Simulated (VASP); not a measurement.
# SnP5 (F-43m) in VASP: further runs, part 2 of 2

VASP 6.6.1.

### 4 Relaxation of cell and atoms, PBE

This run uses another cell than the first one, of 21.49 Å³/atom.

Input file INCAR:

```
ALGO     = Normal         # electronic algorithm
EDIFF    = 1E-7           # SCF threshold, eV
EDIFFG   = -0.04          # ionic threshold
ENCUT    = 500            # plane-wave cutoff, eV
GGA      = PE             # functional
GGA_COMPAT= False        
IBRION   = 2              # ionic algorithm
ISIF     = 3              # what is computed and relaxed
ISMEAR   = 0              # smearing method
LASPH    = True           # aspherical terms in the spheres
LCHARG   = False          # write CHGCAR
LREAL    = False          # projectors in reciprocal space
LWAVE    = False          # write WAVECAR
NELM     = 120            # most SCF steps
NELMIN   = 4            
NSW      = 90             # ionic steps
PREC     = Accurate       # precision mode
SIGMA    = 0.1            # smearing width, eV
```

Input file KPOINTS:

```
k-points
0
Gamma
  4 4 4
```

Input file POSCAR:

```
SnP5
1.0
    0.0000000000      4.0100521500      4.0100521500
    4.0100521500      0.0000000000      4.0100521500
    4.0100521500      4.0100521500      0.0000000000
Sn P
1 5
Direct
    0.0000000000      0.0000000000      0.0000000000
    0.6247520300      0.1257439000      0.6247520300
    0.2500000000      0.2500000000      0.2500000000
    0.1257439000      0.6247520300      0.6247520300
    0.6247520300      0.6247520300      0.6247520300
    0.6247520300      0.6247520300      0.1257439000
```

Potentials or basis: VASP PAW PBE potentials, release 64 (Sn_d, P).

Command:

```sh
$ cat potpaw_PBE.64/Sn_d/POTCAR potpaw_PBE.64/P/POTCAR > POTCAR
$ mpirun -np 1 vasp_std > vasp.out
```

OUTCAR:

```text
EDIFF = 1E-7
   EDIFFG = -0.04
   ENCUT = 500
   GGA = PE
   IBRION = 2
   ISIF = 3
   ISMEAR = 0
   LASPH = True
   LREAL = False
   NELM = 120
   NELMIN = 4
   NSW = 90
   PREC = Accurate

 ion  position               nearest neighbor table
   1  0.000  0.000  0.000-   2 3.33   6 3.33   4 3.33   6 3.33   2 3.33   4 3.33   5 3.33   5 3.33
                             5 3.33   2 3.33   4 3.33   6 3.33
   2  0.625  0.126  0.625-   4 2.83   5 2.83   6 2.83   4 2.84   6 2.84   5 2.84   1 3.33   1 3.33
                             1 3.33
   3  0.250  0.250  0.250-
   4  0.126  0.625  0.625-   2 2.83   5 2.83   6 2.83   2 2.84   6 2.84   5 2.84   1 3.33   1 3.33
                             1 3.33
   5  0.625  0.625  0.625-   2 2.83   4 2.83   6 2.83   4 2.84   2 2.84   6 2.84   1 3.33   1 3.33
                             1 3.33
   6  0.625  0.625  0.126-   2 2.83   4 2.83   5 2.83   2 2.84   4 2.84   5 2.84   1 3.33   1 3.33
                             1 3.33

  LATTYP: Found a face centered cubic cell.
 ALAT       =     8.0201043000

  Lattice vectors:

 A1 = (   0.0000000000,   4.0100521500,   4.0100521500)
 A2 = (   4.0100521500,   0.0000000000,   4.0100521500)
 A3 = (   4.0100521500,   4.0100521500,   0.0000000000)

Analysis of symmetry for initial positions (statically):
=====================================================================
 Subroutine PRICEL returns:
 Original cell was already a primitive cell.

 Routine SETGRP: Setting up the symmetry group for a
[... 167 lines left out ...]
  --------------------------------------------------------------------------------------
  -------------------------------------------------------------------------------------
  Total       -9.7094385     -9.7094385     -9.7094385      0.0000000     -0.0000000      0.0000000
  in kB     -120.6214765   -120.6214765   -120.6214765      0.0000000     -0.0000000      0.0000000
  external PRESSURE =    -120.6214765 kB  Pullay stress =       0.0000000 kB
[... 101 lines left out ...]
  FREE ENERGIE OF THE ION-ELECTRON SYSTEM (eV)
  ---------------------------------------------------
  free  energy   TOTEN  =       -26.8698901545 eV

  energy  without entropy=      -26.8602395077  energy(sigma->0) =      -26.86506483

[... ionic steps 4 to 10 ...]

--------------------------------------- Ionic step       11  -------------------------------------------

 number of electron      39.0000002 magnetization

------------------------ aborting loop because EDIFF is reached ----------------------------------------
[... 75 lines left out ...]
--------------------------------------- Ionic step       13  -------------------------------------------

 number of electron      39.0000002 magnetization

 Free energy of the ion-electron system (eV)
  ---------------------------------------------------
  ext. energy  EPLUGINS =         0.00000000
  ---------------------------------------------------
  free energy    TOTEN  =       -27.07072461 eV

  energy without entropy =      -27.05998263  energy(sigma->0) =      -27.06535362

 E-fermi :   8.4855     XC(G=0): -10.7764

 val. band max:        8.3742431985   @ k =  -0.2500   0.2500   0.0000
 cond. band min:       8.5682123730   @ k =  -0.2500   0.2500   0.0000
 fundamental gap:      0.1939691745
 Fermi energy:         8.4854980186

 k-point     1 :       0.0000    0.0000    0.0000
  band No.  band energies     occupation
      1     -13.5267      2.00000
      2     -13.5267      2.00000
      3     -13.5213      2.00000
      4     -13.5213      2.00000
      5     -13.5213      2.00000
      6      -7.5187      2.00000
[... 230 lines left out ...]
  FREE ENERGIE OF THE ION-ELECTRON SYSTEM (eV)
  ---------------------------------------------------
  free  energy   TOTEN  =       -27.0707246086 eV

  energy  without entropy=      -27.0599826343  energy(sigma->0) =      -27.06535362

 reached required accuracy - stopping structural energy minimisation
```

CONTCAR:

```text
SnP5
   1.00000000000000
    -0.0000000000000000    3.7795402276889267    3.7795402276889267
     3.7795402276889267   -0.0000000000000000    3.7795402276889267
     3.7795402276889267    3.7795402276889267    0.0000000000000000
  Sn              P
     1     5
Direct
     0.0000000000000000    0.0000000000000000    0.0000000000000000
     0.6098275523027632    0.1705173330917238    0.6098275523027632
     0.2500000000000000    0.2500000000000000    0.2500000000000000
     0.1705173330917238    0.6098275523027632    0.6098275523027632
     0.6098275523027632    0.6098275523027632    0.6098275523027631
     0.6098275523027632    0.6098275523027632    0.1705173330917238

  0.00000000E+00  0.00000000E+00  0.00000000E+00
  0.00000000E+00  0.00000000E+00  0.00000000E+00
  0.00000000E+00  0.00000000E+00  0.00000000E+00
  0.00000000E+00  0.00000000E+00  0.00000000E+00
  0.00000000E+00  0.00000000E+00  0.00000000E+00
  0.00000000E+00  0.00000000E+00  0.00000000E+00
```

Wall time 7.8 min (1 thread of Oxide Virtual Turin-like, shared host); peak memory 0.24 GiB.

Results:

```
Free energy                           : -27.0707 eV
Relaxed volume                        : 18.00 Å³/atom
Relaxed cell                          : a = 5.345 Å, b = 5.345 Å, c = 5.345 Å, α = 60.00°, β = 60.00°, γ = 60.00°
Space group after relaxing (to 0.1 Å) : F-43m (No. 216)
Energy gained by relaxing             : 247.0 meV/atom
Ionic steps                           : 13
Pressure after relaxing               : 0.2 GPa
Largest force after relaxing          : 0.032 eV/Å
Band gap on the k mesh                : zero (an odd number of electrons rules out a gap without spin polarisation)
```

Forces on the atoms (eV/Å):
```
Sn   0.000  0.000  0.000
P    0.019 -0.019  0.019
P    0.000  0.000  0.000
P   -0.019  0.019  0.019
P   -0.019 -0.019 -0.019
P    0.019  0.019 -0.019
```

Step by step:
```tsv
step	energy change (eV)	largest force (eV/Å)	pressure (GPa)	volume (Å³)
1	0.0000	0.0644	-12.06	128.97
2	-1.2814	0.3311	0.05	101.06
3	-1.2814	0.3311	0.03	101.09
4	-1.3037	0.3565	0.23	100.91
5	-1.3563	0.2699	1.20	100.45
6	-1.3762	0.1814	4.89	99.52
7	-1.3851	0.1793	2.61	100.00
8	-1.3901	0.0167	3.66	99.76
9	-1.3962	0.0172	3.65	100.03
10	-1.4108	0.0905	3.65	100.84
11	-1.4208	0.3644	4.03	102.48
12	-1.4470	0.2681	2.97	103.84
13	-1.4823	0.0322	0.17	107.98
```

Final structure:
```
Sn P
1.0
     0.00000    3.77954    3.77954
     3.77954    0.00000    3.77954
     3.77954    3.77954    0.00000
Sn P
1 5
Direct
  0.00000 0.00000 0.00000
  0.60983 0.17052 0.60983
  0.25000 0.25000 0.25000
  0.17052 0.60983 0.60983
  0.60983 0.60983 0.60983
  0.60983 0.60983 0.17052
```

Caveat: the volume moved by over 15 % at a fixed basis, so the end points are rough; spin-orbit coupling is left out, which moves the levels of the heavy elements; an odd number of electrons without spin polarisation forces a metal; a magnetic or distorted state may lie lower.

### 5 Single point, PBE

This run uses another cell than the first one, of 19.79 Å³/atom.

Input file INCAR:

```
SYSTEM = SnP5
ALGO = Normal ; EDIFF = 1E-6
ENCUT = 500 ; GGA = PE
GGA_COMPAT = .FALSE. ; ISIF = 2
ISMEAR = 0 ; LASPH = .TRUE.
LCHARG = .TRUE. ; LELF = .TRUE.
LREAL = .FALSE. ; LVHAR = .TRUE.
LWAVE = .FALSE. ; NBANDS = 28
NELM = 120 ; PREC = Accurate
SIGMA = 0.1
```

Input file KPOINTS:

```
k-points
0
G
  8 8 8
  0 0 0
```

Input file POSCAR:

```
SnP5
1.0
    0.0000000000      3.9008027569      3.9008027569
    3.9008027569      0.0000000000      3.9008027569
    3.9008027569      3.9008027569      0.0000000000
Sn P
1 5
Direct
    0.0000000000      0.0000000000      0.0000000000
    0.8086057741      0.3971314086      0.3971314086
    0.7500000000      0.7500000000      0.7500000000
    0.3971314086      0.3971314086      0.8086057741
    0.3971314086      0.8086057741      0.3971314086
    0.3971314086      0.3971314086      0.3971314086
```

Command:

```sh
$ cat potpaw_PBE.64/Sn_d/POTCAR potpaw_PBE.64/P/POTCAR > POTCAR
$ mpirun -np 1 vasp_std > vasp.out
```

It took 2.5 min on 1 thread of Oxide Virtual Turin-like, shared host; peak memory 0.24 GiB.

Results (log left out):

| Property | Result |
| --- | --- |
| Free energy | -27.0292 eV |
| Pressure | -0.2 GPa |
| Largest force | 0.099 eV/Å |
| Band gap on the k mesh | zero (an odd number of electrons rules out a gap without spin polarisation) |

Forces on the atoms (eV/Å):
```
Sn   0.000  0.000  0.000
P    0.057 -0.057 -0.057
P    0.000  0.000  0.000
P   -0.057 -0.057  0.057
P   -0.057  0.057 -0.057
P    0.057  0.057  0.057
```

Levels at points of the mesh, in eV from the Fermi level:
```csv
k point,band 18,band 19,band 20,band 21,band 22,band 23
"(0.00, 0.00, 0.00)",-1.70,-1.70,-1.70,2.14,2.14,2.14
"(0.50, 0.00, 0.00)",-1.04,-1.04,-0.15,1.65,1.65,1.75
"(0.50, 0.50, 0.00)",-1.66,-1.31,0.20,0.50,0.66,1.32
```

Caveat: spin-orbit coupling is left out, which moves the levels of the heavy elements; an odd number of electrons without spin polarisation forces a metal; a magnetic or distorted state may lie lower.

### 6 Overview

| task | cell | k mesh | gap on the mesh (eV) | pressure (GPa) | largest force (eV/Å) |
| --- | --- | --- | --- | --- | --- |
| single point | a = 5.360 Å, angles 60.0°, 6 atoms, atomic positions A | 4 × 4 × 4 | none | 0.0 | 0.04 |
| single point | a = 5.671 Å, angles 60.0°, 6 atoms, atomic positions B | 4 × 4 × 4 | none | -12.1 | 0.06 |
| relaxation of cell and atoms | relaxed from a = 5.671 Å, angles 60.0°, 6 atoms, atomic positions B | 4 × 4 × 4 | none | 0.2 | 0.03 |
| single point | a = 5.517 Å, angles 60.0°, 6 atoms, atomic positions C | 8 × 8 × 8 | none | -0.2 | 0.10 |

Alike in all rows: level PBE; potentials or basis VASP PAW PBE potentials, release 64 (Sn_d, P); no spin polarisation; cutoff (eV) 500; smearing gaussian 0.1 eV.

Caveats: spin-orbit coupling is left out, which moves the levels of the heavy elements; an odd number of electrons without spin polarisation forces a metal; a magnetic or distorted state may lie lower; the cell stands under tension (at least some runs); the volume moved by over 15 % at a fixed basis, so the end points are rough (at least some runs).

Absolute energies hang on the potentials; compare differences alone.

The gap in the log of VASP goes by the Fermi energy; the results here count the filled bands.